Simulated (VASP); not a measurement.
# Cu (Cmcm) in VASP: single point with PBEsol

Aim: the single point of Cu with PBEsol.

All numbers are computed with VASP 6.6.1; they aren't measurements. Logs are shortened: lines on timing, memory, paths and dates and some standing lists are left out, and cuts for length are marked.

## (1) The cell of the first run

It takes space group Cmcm (No. 63, orthorhombic). Conventional cell: a = 2.534 Å, b = 4.389 Å, c = 4.113 Å, α = 90.00°, β = 90.00°, γ = 90.00°. Within 3.3 Å of Cu (site symmetry m2m) lie 14 Cu at 2.43 to 3.22 Å.

## (2) Single point, PBEsol (atom 1 (Cu) moved by (+0.000, -0.450) A along x and y)

The input, INCAR:

```
SYSTEM = Cu
PREC = Accurate
ENCUT = 520
EDIFF = 1E-7
ISMEAR = 0
SIGMA = 0.15
LREAL = .False.
LASPH = .True.
NELM = 60
ALGO = Fast
ISIF = 2
LWAVE = .False.
LCHARG = .False.
GGA = PS
NBANDS = 18
```

The input, KPOINTS:

```
Automatic mesh
0
Gamma
  24 24 12
  0 0 0
```

The input, POSCAR:

```
Cu
1.0
    2.5340966698      0.0000000000      0.0000000000
   -1.2670483349      2.1945920917      0.0000000000
    0.0000000000      0.0000000000      4.1125710000
Cu
2
Direct
    0.2308085859      0.4616171717      0.2500000000
    0.6666666667      0.3333333333      0.7500000000
```

Potentials or basis: VASP PAW PBE potentials, release 64 (Cu).

On the command line:

```console
> cat potpaw_PBE.64/Cu/POTCAR > POTCAR
> mpirun -np 1 vasp_std > vasp.out
```

OUTCAR:

```text
SYSTEM = Cu
   PREC = Accurate
   ENCUT = 520
   EDIFF = 1E-7
   ISMEAR = 0
   LREAL = .False.
   LASPH = .True.
   NELM = 60
   ISIF = 2
   GGA = PS

 ion  position               nearest neighbor table
   1  0.231  0.462  0.250-   2 2.43   2 2.43   2 2.43   2 2.43
   2  0.667  0.333  0.750-   1 2.43   1 2.43   1 2.43   1 2.43

  LATTYP: Found a hexagonal cell.
 ALAT       =     2.5340966698
 C/A-ratio  =     1.6228942838

  Lattice vectors:

 A1 = (   2.5340966698,   0.0000000000,   0.0000000000)
 A2 = (  -1.2670483349,   2.1945920917,   0.0000000000)
 A3 = (   0.0000000000,   0.0000000000,   4.1125710000)

Analysis of symmetry for initial positions (statically):
=====================================================================
 Subroutine PRICEL returns:
 Original cell was already a primitive cell.

 Routine SETGRP: Setting up the symmetry group for a
 hexagonal supercell.

 Subroutine GETGRP returns: Found  8 space group operations
 (whereof  2 operations were pure point group operations)
 out of a pool of 24 trial point group operations.

The static configuration has the point symmetry C_1h.
 The point group associated with its full space group is D_2h.

Analysis of symmetry for dynamics (positions and initial velocities):
=====================================================================
 Subroutine PRICEL returns:
 Original cell was already a primitive cell.

 Routine SETGRP: Setting up the symmetry group for a
 hexagonal supercell.

 Subroutine GETGRP returns: Found  8 space group operations
 (whereof  2 operations were pure point group operations)
 out of a pool of 24 trial point group operations.

The dynamic configuration has the point symmetry C_1h.
 The point group associated with its full space group is D_2h.

 Subroutine INISYM returns: Found  8 space group operations
 (whereof  2 operations are pure point group operations),
 and found     1 'primitive' translations

----------------------------------------------------------------------------------------

                                     Primitive cell

  volume of cell :      22.8713

  direct lattice vectors                    reciprocal lattice vectors
     2.534096670  0.000000000  0.000000000     0.394617937  0.227832772  0.000000000
    -1.267048335  2.194592092  0.000000000     0.000000000  0.455665544  0.000000000
     0.000000000  0.000000000  4.112571000     0.000000000  0.000000000  0.243156896

  length of vectors
     2.534096670  2.534096670  4.112571000     0.455665544  0.455665544  0.243156896

  position of ions in fractional coordinates (direct lattice)
     0.230808586  0.461617172  0.250000000
     0.666666667  0.333333333  0.750000000

  ion indices of the primitive-cell ions
   primitive index   ion index
                 1           1
                 2           2

----------------------------------------------------------------------------------------

 KPOINTS: Automatic mesh

Automatic generation of k-mesh.
 Grid dimensions read from file:
 generate k-points for:   24   24   12

 Generating k-lattice:

  Cartesian coordinates                     Fractional coordinates (reciprocal lattice)
     0.016442414  0.009493032  0.000000000     0.041666667 -0.000000000  0.000000000
     0.000000000  0.018986064  0.000000000     0.000000000  0.041666667  0.000000000
     0.000000000  0.000000000  0.020263075     0.000000000  0.000000000  0.083333333

  Length of vectors
     0.018986064  0.018986064  0.020263075

  Shift w.r.t. Gamma in fractional coordinates (k-lattice)
     0.000000000  0.000000000  0.000000000

 Subroutine IBZKPT returns following result:
 ===========================================

 Found   1099 irreducible k-points:

 Following reciprocal coordinates:
            Coordinates               Weight
  0.000000  0.000000  0.000000      1.000000
  0.041667 -0.000000  0.000000      4.000000
  0.000000  0.041667  0.000000      2.000000
  0.083333 -0.000000  0.000000      4.000000
  0.000000  0.083333  0.000000      2.000000
  0.125000  0.000000  0.000000      4.000000
[... 16 lines left out ...]
  0.000000  0.458333  0.000000      2.000000
  0.500000  0.000000  0.000000      2.000000
 [... further k-points ...]
   k-points           NKPTS =   1099   k-points in BZ     NKDIM =   1099   number of bands    NBANDS=     18
   number of dos      NEDOS =    301   number of ions     NIONS =      2
   total plane-waves  NPLWV =  12800
   dimension x,y,z NGX =    20 NGY =   20 NGZ =   32
   dimension x,y,z NGXF=    40 NGYF=   40 NGZF=   64
   ions per type =               2
   NGX,Y,Z   is equivalent  to a cutoff of  13.12, 13.12, 12.94 a.u.
   NGXF,Y,Z  is equivalent  to a cutoff of  26.24, 26.24, 25.87 a.u.
 SYSTEM =  Cu
   PREC   = accura    normal or accurate (medium, high low for compatibility)
   ISTART =      0    job   : 0-new  1-cont  2-samecut
   ICHARG =      2    charge: 1-file 2-atom 10-const
   ISPIN  =      1    spin polarized calculation?
   LNONCOLLINEAR =      F non collinear calculations
   LSORBIT =      F    spin-orbit coupling
   LASPH  =      T    aspherical Exc in radial PAW
   ENCUT  =  520.0 eV  38.22 Ry    6.18 a.u.   4.71  4.71  7.65*2*pi/ulx,y,z
   NELM   =     60;   NELMIN=  2; NELMDL= -5     # of ELM steps
   EDIFF  = 0.1E-06   stopping-criterion for ELM
   LREAL  =      F    real-space projection
   EDIFFG = 0.1E-05   stopping-criterion for IOM
   NSW    =      0    number of steps for IOM
   IBRION =     -1    ionic relax: 0-MD 1-quasi-New 2-CG
   NFREE  =      0    steps in history (QN), initial steepest desc. (CG)
   ISIF   =      2    stress and relaxation
   ISYM   =      2    0-nonsym 1-usesym 2-fastsym
   POTIM  = 0.5000    time-step for ionic-motion
   TEBEG  =    0.0;   TEEND  =   0.0 temperature during run
   PSTRESS=    0.0 pullay stress
   NELECT =      22.0000    total number of electrons
   NUPDOWN=      -1.0000    fix difference up-down
   EMIN   =  10.00;   EMAX   =-10.00  energy-range for DOS
   EFERMI =   0.00;   METHOD = LEGACY
   ISMEAR =     0;   SIGMA  =   0.15  broadening in eV -4-tet -1-fermi 0-gaus
   EFERMI_NEDOS =   21; number of points for ismear=-14 and -15
   IALGO  =     68    algorithm
   IMIX   =      4    mixing-type and parameters
     AMIX     =   0.40;   BMIX     =  1.00
     AMIX_MAG =   1.60;   BMIX_MAG =  1.00
  volume/ion in A,a.u.               =      11.44        77.17
  Fermi-wavevector in a.u.,A,eV,Ry     =   1.616041  3.053874 35.532800  2.611587
  Thomas-Fermi vector in A             =   2.710691
   LORBIT       =      0    0 simple, 1 ext, 2 COOP (PROOUT), +10 PAW based schemes
   GGA     = PS    functional components
   LHFCALC =     F    Hartree Fock is set to
   AEXX    =    0.0000 exact exchange contribution
   IVDW    =     0    specifies the selected vdW correction
   LEPSILON=     F    determine dielectric tensor
   LRPA    =     F    only Hartree local field effects (RPA)
 non-spin polarized calculation
 RMM-DIIS sequential band-by-band and
 Gauss-broadening in eV      SIGMA  =   0.15
  energy-cutoff  :      520.00
  volume of cell :       22.87
 maximum number of plane-waves:       640
   NGX =  9   NGY =  9   NGZ = 15

 number of electron      21.9999981 magnetization

 Free energy of the ion-electron system (eV)
  ---------------------------------------------------
  ext. energy  EPLUGINS =         0.00000000
  ---------------------------------------------------
  free energy    TOTEN  =        -8.51857517 eV

  energy without entropy =       -8.51177470  energy(sigma->0) =       -8.51517493

 E-fermi :   7.7963     XC(G=0): -13.0917

 val. band max:        7.7902105063   @ k =   0.5000   0.0000   0.3333
 cond. band min:       7.7975326086   @ k =   0.3333   0.1667   0.3333
 fundamental gap:      0.0073221023
 Fermi energy:         7.7962785135

 k-point     1 :       0.0000    0.0000    0.0000
  band No.  band energies     occupation
      1      -1.8283      2.00000
      2       2.5371      2.00000
      3       4.2771      2.00000
      4       4.6365      2.00000
      5       4.8121      2.00000
      6       4.9353      2.00000
[... 10 lines left out ...]
     17      32.2208      0.00000
     18      32.3079      0.00000

 k-point     2 :       0.0417   -0.0000    0.0000
  band No.  band energies     occupation
      1      -1.7707      2.00000
      2       2.5726      2.00000
      3       4.2837      2.00000
      4       4.6302      2.00000
      5       4.8005      2.00000
      6       4.9452      2.00000
[... 10 lines left out ...]
     17      32.4460      0.00000
     18      32.4543      0.00000

 k-point     3 :       0.0000    0.0417    0.0000
  band No.  band energies     occupation
      1      -1.7715      2.00000
      2       2.5676      2.00000
      3       4.2769      2.00000
      4       4.6584      2.00000
      5       4.8050      2.00000
      6       4.9281      2.00000
[... 10 lines left out ...]
     17      32.4737      0.00000
     18      32.7852      0.00000

 k-point     4 :       0.0833   -0.0000    0.0000
  band No.  band energies     occupation
      1      -1.5989      2.00000
      2       2.6762      2.00000
      3       4.2976      2.00000
      4       4.6065      2.00000
      5       4.7639      2.00000
      6       4.9834      2.00000
[... 10 lines left out ...]
     17      32.4658      0.00000
     18      33.1052      0.00000

 k-point     5 :       0.0000    0.0833    0.0000
  band No.  band energies     occupation
      1      -1.6020      2.00000
      2       2.6547      2.00000
      3       4.2749      2.00000
      4       4.7229      2.00000
      5       4.7845      2.00000
      6       4.9110      2.00000
[... 10 lines left out ...]
     17      32.5434      0.00000
     18      33.7323      0.00000

 k-point     6 :       0.1250    0.0000    0.0000
  band No.  band energies     occupation
      1      -1.3157      2.00000
      2       2.8397      2.00000
      3       4.2995      2.00000
      4       4.5647      2.00000
      5       4.6915      2.00000
      6       5.0268      2.00000
[... 10 lines left out ...]
     17      31.5210      0.00000
     18      33.1019      0.00000

 k-point     7 :       0.0000    0.1250    0.0000
  band No.  band energies     occupation
      1      -1.3231      2.00000
      2       2.7839      2.00000
      3       4.2675      2.00000
      4       4.6450      2.00000
      5       4.7519      2.00000
      6       4.8272      2.00000
[... 10 lines left out ...]
     17      31.6915      0.00000
     18      32.6508      0.00000

 k-point     8 :       0.1667   -0.0000    0.0000
  band No.  band energies     occupation
      1      -0.9261      2.00000
      2       3.0479      2.00000
      3       4.2649      2.00000
      4       4.5159      2.00000
      5       4.5455      2.00000
      6       4.8101      2.00000
[... 10 lines left out ...]
     17      29.7444      0.00000
     18      31.2670      0.00000
[... 229 lines left out ...]
     17      22.6791      0.00000
     18      27.6518      0.00000

 k-point    20 :       0.4167    0.0000    0.0000
  band No.  band energies     occupation
      1       2.5596      2.00000
      2       3.3785      2.00000
      3       3.6452      2.00000
      4       4.2236      2.00000
      5       4.2914      2.00000
      6       4.6076      2.00000
[... 10 lines left out ...]
     17      22.2147      0.00000
     18      25.1570      0.00000

 k-point    21 :       0.0000    0.4167    0.0000
  band No.  band energies     occupation
      1       2.1274      2.00000
      2       3.0457      2.00000
      3       3.0691      2.00000
      4       4.4413      2.00000
      5       4.9534      2.00000
      6       5.1225      2.00000
[... 10 lines left out ...]
     17      21.5437      0.00000
     18      27.4767      0.00000

 k-point    22 :       0.4583   -0.0000    0.0000
  band No.  band energies     occupation
      1       2.9079      2.00000
      2       3.2759      2.00000
      3       3.6074      2.00000
      4       4.2536      2.00000
      5       4.2955      2.00000
      6       4.6541      2.00000
[... 10 lines left out ...]
     17      21.9841      0.00000
     18      24.9925      0.00000

 k-point    23 :       0.0000    0.4583    0.0000
  band No.  band energies     occupation
      1       2.3215      2.00000
      2       3.0083      2.00000
      3       3.0114      2.00000
      4       4.4222      2.00000
      5       5.0737      2.00000
      6       5.3546      2.00000
[... 10 lines left out ...]
     17      21.0797      0.00000
     18      27.3816      0.00000

 k-point    24 :       0.5000    0.0000    0.0000
  band No.  band energies     occupation
      1       3.0751      2.00000
      2       3.1854      2.00000
      3       3.5953      2.00000
      4       4.2404      2.00000
      5       4.3338      2.00000
      6       4.6648      2.00000
[... 10 lines left out ...]
     17      21.9066      0.00000
     18      24.9374      0.00000

 [... further k-points ...]

------------------------ aborting loop because EDIFF is reached ----------------------------------------

  FORCE on cell =-STRESS in cart. coord.  units (eV):
  Direction    XX          YY          ZZ          XY          YZ          ZX
  --------------------------------------------------------------------------------------
  -------------------------------------------------------------------------------------
  Total        0.5946176     -1.0746773      0.7975251     -0.0000000      0.0000000      0.0000000
  in kB       41.6541211    -75.2832321     55.8681826     -0.0000000      0.0000000      0.0000000
  external PRESSURE =       7.4130239 kB  Pullay stress =       0.0000000 kB

 VOLUME and BASIS-vectors are now :
 -----------------------------------------------------------------------------
  energy-cutoff  :      520.00
  volume of cell :       22.87
      direct lattice vectors                 reciprocal lattice vectors
     2.534096670  0.000000000  0.000000000     0.394617937  0.227832772  0.000000000
    -1.267048335  2.194592092  0.000000000     0.000000000  0.455665544  0.000000000
     0.000000000  0.000000000  4.112571000     0.000000000  0.000000000  0.243156896

 POSITION                                       TOTAL-FORCE (eV/Angst)
 -----------------------------------------------------------------------------------
      0.00000      1.01306      1.02814         0.000000      0.223010     -0.000000
      1.26705      0.73153      3.08443         0.000000     -0.223010      0.000000
 -----------------------------------------------------------------------------------
    total drift:                                0.000001      0.000026      0.000000

  FREE ENERGIE OF THE ION-ELECTRON SYSTEM (eV)
  ---------------------------------------------------
  free  energy   TOTEN  =        -8.5185751702 eV

  energy  without entropy=       -8.5117746960  energy(sigma->0) =       -8.51517493
```

Run time: 13 min. Hardware: 1 thread of Intel Xeon 8259CL, shared host; peak memory 0.46 GiB.

What came out:

```yaml
Free_energy: -8.5186 eV
Pressure: 0.7 GPa
Largest_force: 0.223 eV/Å
Band_gap_on_the_k_mesh: zero (bands 11 and 12 overlap by 6.11 eV)
```

Forces in eV/Å, atoms in the order of the input:
```
Cu   0.000  0.223  0.000
Cu   0.000 -0.223  0.000
```

Stress tensor (GPa, compression positive):
```
 4.17  0.00  0.00
 0.00 -7.53  0.00
 0.00  0.00  5.59
```

Caveat: the cell differs from its parent crystal (atom 1 (Cu) moved by (+0.000, -0.450) A along x and y); the stress differs along the axes, from -8 to 6 GPa; the PAW data sets were made with another functional, which shifts forces and pressure a little.
